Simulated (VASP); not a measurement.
# FeBiO3 (R3c) in VASP: notebook

FeBiO3 is run at these levels: PBE+U; tasks: single point.

Program: VASP 6.6.1. These are calculated values, not measurements. Logs are shortened: lines on timing, memory, paths and dates and some standing lists are left out, and cuts for length are marked.

## Step 1: The cell of the first run

Symmetry: R3c, No. 161, trigonal system. The conventional cell has a = 5.660 Å, b = 5.660 Å, c = 14.275 Å, α = 90.00°, β = 90.00°, γ = 120.00°. Fe (site symmetry 3) has 6 O at 1.98 to 2.20 Å within 2.6 Å. Bi (site symmetry 3) has 6 O at 2.30 to 2.51 Å within 3.0 Å. O (site symmetry 1) has 2 Fe at 1.98 to 2.20 Å and 2 Bi at 2.30 to 2.51 Å within 2.6 Å.

## Step 2: Single point, PBE+U, collinear spin, ferromagnetic start

Input file INCAR:

```
  ALGO = Normal
  EDIFF = 1E-6
  ENCUT = 600
  GGA = PE
  GGA_COMPAT = False
  ISIF = 2
  ISMEAR = 0
  ISPIN = 2
  LASPH = True
  LCHARG = False
  LDAU = True
  LDAUJ = 0 0 0
  LDAUL = 2 -1 -1
  LDAUPRINT = 1
  LDAUTYPE = 2
  LDAUU = 4 0 0
  LMAXMIX = 4
  LORBIT = 11
  LREAL = False
  LWAVE = False
  MAGMOM = 4.28 4.28 0.01 0.01 0.23 0.23 0.23 0.23 0.23 0.23
  NBANDS = 56
  NELM = 200
  PREC = Accurate
  SIGMA = 0.05
```

Input file KPOINTS:

```
k-points
0
Gamma
  4 4 4
```

Input file POSCAR:

```
FeBiO3
1.0
    2.8298069228      1.6337897886      4.7584395903
   -2.8298069228      1.6337897886      4.7584395903
    0.0000000000     -3.2675795773      4.7584395902
Fe Bi O
2 2 6
Direct
    0.2244153301      0.2244153301      0.2244153301
    0.7244153301      0.7244153301      0.7244153301
    0.0033617495      0.0033617495      0.0033617495
    0.5033617495      0.5033617495      0.5033617495
    0.3848633549      0.5371569537      0.9343026120
    0.9343026120      0.3848633549      0.5371569537
    0.5371569537      0.9343026120      0.3848633549
    0.4343026120      0.0371569537      0.8848633549
    0.0371569537      0.8848633549      0.4343026120
    0.8848633549      0.4343026120      0.0371569537
```

Potentials or basis: VASP PAW PBE potentials, release 64 (Fe, Bi_d, O).

Command:

```sh
> cat potpaw_PBE.64/Fe/POTCAR potpaw_PBE.64/Bi_d/POTCAR potpaw_PBE.64/O/POTCAR > POTCAR
> mpirun -np 1 vasp_std > vasp.out
```

OUTCAR:

```text
EDIFF = 1E-6
   ENCUT = 600
   GGA = PE
   ISIF = 2
   ISMEAR = 0
   ISPIN = 2
   LASPH = True
   LORBIT = 11
   LREAL = False
   NELM = 200
   PREC = Accurate

 ion  position               nearest neighbor table
   1  0.224  0.224  0.224-   6 1.98   7 1.98   5 1.98   8 2.20  10 2.20   9 2.20   3 3.16   4 3.36
                             4 3.36   4 3.36
   2  0.724  0.724  0.724-  10 1.98   8 1.98   9 1.98   7 2.20   6 2.20   5 2.20   4 3.16   3 3.36
                             3 3.36   3 3.36
   3  0.003  0.003  0.003-   9 2.30  10 2.30   8 2.30   6 2.51   5 2.51   7 2.51   1 3.16   2 3.36
                             2 3.36   2 3.36
   4  0.503  0.503  0.503-   5 2.30   6 2.30   7 2.30  10 2.51   9 2.51   8 2.51   2 3.16   1 3.36
                             1 3.36   1 3.36
   5  0.385  0.537  0.934-   1 1.98   2 2.20   4 2.30   3 2.51
   6  0.934  0.385  0.537-   1 1.98   2 2.20   4 2.30   3 2.51
   7  0.537  0.934  0.385-   1 1.98   2 2.20   4 2.30   3 2.51
   8  0.434  0.037  0.885-   2 1.98   1 2.20   3 2.30   4 2.51
   9  0.037  0.885  0.434-   2 1.98   1 2.20   3 2.30   4 2.51
  10  0.885  0.434  0.037-   2 1.98   1 2.20   3 2.30   4 2.51

  LATTYP: Found a trigonal (rhomboedric) cell.
 ALAT       =     5.7723325985
 COS(alpha) =     0.5193367582

  Lattice vectors:

 A1 = (   2.8298069228,   1.6337897886,   4.7584395903)
 A2 = (  -2.8298069228,   1.6337897886,   4.7584395903)
 A3 = (   0.0000000000,  -3.2675795773,   4.7584395902)

Analysis of symmetry for initial positions (statically):
=====================================================================
 Subroutine PRICEL returns:
 Original cell was already a primitive cell.

 Routine SETGRP: Setting up the symmetry group for a
 trigonal (rhombohedral) supercell.

 Subroutine GETGRP returns: Found  6 space group operations
 (whereof  3 operations were pure point group operations)
 out of a pool of 12 trial point group operations.

The static configuration has the point symmetry C_3 .
 The point group associated with its full space group is C_3v.

Analysis of symmetry for dynamics (positions and initial velocities):
=====================================================================
 Subroutine PRICEL returns:
 Original cell was already a primitive cell.

 Routine SETGRP: Setting up the symmetry group for a
 trigonal (rhombohedral) supercell.

 Subroutine GETGRP returns: Found  6 space group operations
 (whereof  3 operations were pure point group operations)
 out of a pool of 12 trial point group operations.

The dynamic configuration has the point symmetry C_3 .
 The point group associated with its full space group is C_3v.

Analysis of structural, dynamic, and magnetic symmetry:
=====================================================================
 Subroutine PRICEL returns:
 Original cell was already a primitive cell.

 Routine SETGRP: Setting up the symmetry group for a
 trigonal (rhombohedral) supercell.

 Subroutine GETGRP returns: Found  6 space group operations
 (whereof  3 operations were pure point group operations)
 out of a pool of 12 trial point group operations.

The overall configuration has the point symmetry C_3 .
 The point group associated with its full space group is C_3v.

 Subroutine INISYM returns: Found  6 space group operations
 (whereof  3 operations are pure point group operations),
 and found     1 'primitive' translations

----------------------------------------------------------------------------------------

                                     Primitive cell

  volume of cell :     131.9984

  direct lattice vectors                    reciprocal lattice vectors
     2.829806923  1.633789789  4.758439590     0.176690500  0.102012308  0.070050975
    -2.829806923  1.633789789  4.758439590    -0.176690500  0.102012308  0.070050975
[... 166 lines left out ...]

atom =   2  type =  1  l = 2

 onsite density matrix

spin component  1

  1.0017  0.0189  0.0000 -0.0203  0.0000
  0.0189  1.0116  0.0000  0.0000 -0.0203
  0.0000  0.0000  0.9786 -0.0000 -0.0000
 -0.0203  0.0000 -0.0000  1.0116 -0.0189
  0.0000 -0.0203 -0.0000 -0.0189  1.0017

spin component  2

  0.1613  0.0411  0.0000 -0.0681  0.0000
  0.0411  0.1877  0.0000  0.0000 -0.0681
  0.0000  0.0000  0.0918 -0.0000 -0.0000
 -0.0681  0.0000 -0.0000  0.1877 -0.0411
  0.0000 -0.0681 -0.0000 -0.0411  0.1613

 occupancies and eigenvectors

  o =  0.0918  v =  0.0000  0.0000  0.0000  0.0000  0.0000  0.0000 -0.0000  1.0000 -0.0000 -0.0000      0.0000  0.0000  0.0000  0.0000  0.0000  0.0000  0.0000  0.0000  0.0000  0.0000
  o =  0.0939  v =  0.0000  0.0000  0.0000  0.0000  0.0000  0.2040 -0.6227 -0.0000 -0.1739 -0.7351      0.0000  0.0000  0.0000  0.0000  0.0000  0.0000  0.0000  0.0000  0.0000  0.0000
  o =  0.0939  v =  0.0000  0.0000  0.0000  0.0000  0.0000  0.7351 -0.1739 -0.0000  0.6227  0.2040      0.0000  0.0000  0.0000  0.0000  0.0000  0.0000  0.0000  0.0000  0.0000  0.0000
  o =  0.2551  v =  0.0000  0.0000  0.0000  0.0000  0.0000 -0.6227 -0.2041 -0.0000  0.7351 -0.1737      0.0000  0.0000  0.0000  0.0000  0.0000  0.0000  0.0000  0.0000  0.0000  0.0000
  o =  0.2551  v =  0.0000  0.0000  0.0000  0.0000  0.0000  0.1737  0.7351  0.0000  0.2041 -0.6227      0.0000  0.0000  0.0000  0.0000  0.0000  0.0000  0.0000  0.0000  0.0000  0.0000
  o =  0.9785  v = -0.2807  0.5972 -0.0000  0.2357  0.7134  0.0000  0.0000  0.0000  0.0000  0.0000      0.0000  0.0000  0.0000  0.0000  0.0000  0.0000  0.0000  0.0000  0.0000  0.0000
  o =  0.9785  v = -0.7134  0.2357 -0.0000 -0.5972 -0.2807  0.0000  0.0000  0.0000  0.0000  0.0000      0.0000  0.0000  0.0000  0.0000  0.0000  0.0000  0.0000  0.0000  0.0000  0.0000
  o =  0.9786  v = -0.0000  0.0000  1.0000  0.0000  0.0000  0.0000  0.0000  0.0000  0.0000  0.0000      0.0000  0.0000  0.0000  0.0000  0.0000  0.0000  0.0000  0.0000  0.0000  0.0000
  o =  1.0348  v = -0.5971 -0.2805 -0.0000  0.7135 -0.2359  0.0000  0.0000  0.0000  0.0000  0.0000      0.0000  0.0000  0.0000  0.0000  0.0000  0.0000  0.0000  0.0000  0.0000  0.0000
  o =  1.0348  v =  0.2359  0.7135  0.0000  0.2805 -0.5971  0.0000  0.0000  0.0000  0.0000  0.0000      0.0000  0.0000  0.0000  0.0000  0.0000  0.0000  0.0000  0.0000  0.0000  0.0000

 number of electron      81.9999999 magnetization       9.9999391

 Free energy of the ion-electron system (eV)
  ---------------------------------------------------
  ext. energy  EPLUGINS =         0.00000000
  ---------------------------------------------------
  free energy    TOTEN  =       -62.57262954 eV

  energy without entropy =      -62.57262954  energy(sigma->0) =      -62.57262954

 E-fermi :   5.2997     XC(G=0): -11.0003

 val. band max:        5.0279948622   @ k =   0.0000   0.0000   0.0000
 cond. band min:       6.5875521074   @ k =   0.5000   0.2500  -0.0000
 fundamental gap:      1.5595572452
 Fermi energy:         5.2996584956

 spin component 1

 k-point     1 :       0.0000    0.0000    0.0000
  band No.  band energies     occupation
      1     -17.1180      1.00000
      2     -17.1180      1.00000
      3     -17.0263      1.00000
      4     -17.0263      1.00000
      5     -17.0140      1.00000
      6     -16.9942      1.00000
[... 717 lines left out ...]
     52      10.4380      0.00000
     53      13.9331      0.00000
 Fermi energy:         5.2996584956

 spin component 2

 k-point     1 :       0.0000    0.0000    0.0000
  band No.  band energies     occupation
      1     -17.1023      1.00000
      2     -17.1023      1.00000
      3     -17.0175      1.00000
      4     -17.0175      1.00000
      5     -17.0043      1.00000
      6     -16.9891      1.00000
[... 717 lines left out ...]
     52      10.6205      0.00000
     53      15.1540      0.00000
 [bands above 53 left out]

------------------------ aborting loop because EDIFF is reached ----------------------------------------

  FORCE on cell =-STRESS in cart. coord.  units (eV):
  Direction    XX          YY          ZZ          XY          YZ          ZX
  --------------------------------------------------------------------------------------
  -------------------------------------------------------------------------------------
  Total       -1.4803913     -1.4803913     -1.2834173      0.0000000     -0.0000000      0.0000000
  in kB      -17.9687681    -17.9687681    -15.5779269      0.0000000     -0.0000000      0.0000000
  external PRESSURE =     -17.1718211 kB  Pullay stress =       0.0000000 kB

 VOLUME and BASIS-vectors are now :
 -----------------------------------------------------------------------------
  energy-cutoff  :      600.00
  volume of cell :      132.00
      direct lattice vectors                 reciprocal lattice vectors
     2.829806923  1.633789789  4.758439590     0.176690500  0.102012308  0.070050975
    -2.829806923  1.633789789  4.758439590    -0.176690500  0.102012308  0.070050975
     0.000000000 -3.267579577  4.758439590     0.000000000 -0.204024615  0.070050975

 POSITION                                       TOTAL-FORCE (eV/Angst)
 -----------------------------------------------------------------------------------
      0.00000     -0.00000      3.20360        -0.000000      0.000000     -0.081923
      0.00000     -0.00000     10.34126        -0.000000      0.000000     -0.081923
      0.00000     -0.00000      0.04799        -0.000000      0.000000     -0.041998
      0.00000     -0.00000      7.18565        -0.000000      0.000000     -0.041998
     -0.43096     -1.54652      8.83320         0.052996     -0.089975      0.041307
      1.55481      0.40004      8.83320         0.051422      0.090884      0.041307
     -1.12385      1.14648      8.83320        -0.104419     -0.000909      0.041307
      1.12385     -2.12110      6.45398         0.104419     -0.000909      0.041307
     -2.39885      0.08727      6.45398        -0.052996     -0.089975      0.041307
      1.27500      2.03383      6.45398        -0.051422      0.090884      0.041307
 -----------------------------------------------------------------------------------
    total drift:                               -0.000000      0.000000     -0.000583

  FREE ENERGIE OF THE ION-ELECTRON SYSTEM (eV)
  ---------------------------------------------------
  free  energy   TOTEN  =       -62.5726295358 eV

  energy  without entropy=      -62.5726295358  energy(sigma->0) =      -62.57262954

 total charge

# of ion       s       p       d       tot
------------------------------------------
    1        0.361   0.486   5.772   6.619
    2        0.361   0.486   5.772   6.619
    3        1.648   0.850  10.020  12.518
    4        1.648   0.850  10.020  12.518
    5        1.566   3.416   0.000   4.982
    6        1.566   3.416   0.000   4.982
    7        1.566   3.416   0.000   4.982
    8        1.566   3.416   0.000   4.982
    9        1.566   3.416   0.000   4.982
   10        1.566   3.416   0.000   4.982
--------------------------------------------------
tot         13.415  23.166  31.584  68.165

 magnetization (x)

# of ion       s       p       d       tot
------------------------------------------
    1        0.025   0.042   4.210   4.278
    2        0.025   0.042   4.210   4.278
    3        0.006   0.011   0.001   0.017
    4        0.006   0.011   0.001   0.017
    5        0.010   0.185   0.000   0.195
    6        0.010   0.185   0.000   0.195
    7        0.010   0.185   0.000   0.195
    8        0.010   0.185   0.000   0.195
    9        0.010   0.185   0.000   0.195
   10        0.010   0.185   0.000   0.195
--------------------------------------------------
tot          0.124   1.213   8.423   9.760
```

Wall time 5.9 min (1 thread of Intel Xeon 6975P-C, shared host); peak memory 0.51 GiB.

What came out:

```
Free energy                                           : -62.5726 eV
Pressure                                              : -1.7 GPa
Largest force                                         : 0.112 eV/Å
Band gap on the k mesh                                : 1.56 eV, indirect (least direct gap 1.68 eV)
Net moment                                            : 10.00 μB per cell
Site moments                                          : Fe +4.28; Bi +0.02; O +0.20 μB
Valence electrons inside the program's atomic spheres : Fe 6.62; Bi 12.52; O 4.98
```

Forces in eV/Å, atoms in the order of the input:
```
Fe   0.000  0.000 -0.082
Fe   0.000  0.000 -0.082
Bi   0.000  0.000 -0.042
Bi   0.000  0.000 -0.042
O    0.053 -0.090  0.041
O    0.051  0.091  0.041
O   -0.104 -0.001  0.041
O    0.104 -0.001  0.041
O   -0.053 -0.090  0.041
O   -0.051  0.091  0.041
```

Stress tensor (GPa, compression positive):
```
-1.80  0.00  0.00
 0.00 -1.80  0.00
 0.00  0.00 -1.56
```

Eigenvalues of the final occupation matrices:
| site | spin | trace | eigenvalues |
| --- | --- | --- | --- |
| site 1 d | 1 | 5.01 | 0.98 0.98 0.98 1.03 1.03 |
| site 1 d | 2 | 0.79 | 0.09 0.09 0.09 0.26 0.26 |
| site 2 d | 1 | 5.01 | 0.98 0.98 0.98 1.03 1.03 |
| site 2 d | 2 | 0.79 | 0.09 0.09 0.09 0.26 0.26 |

Caveat: spin-orbit coupling is left out, which moves the levels of the heavy elements; only a ferromagnetic start was run, and an antiferromagnetic order may lie lower in energy.

(Part 1 of 2 ends here.)
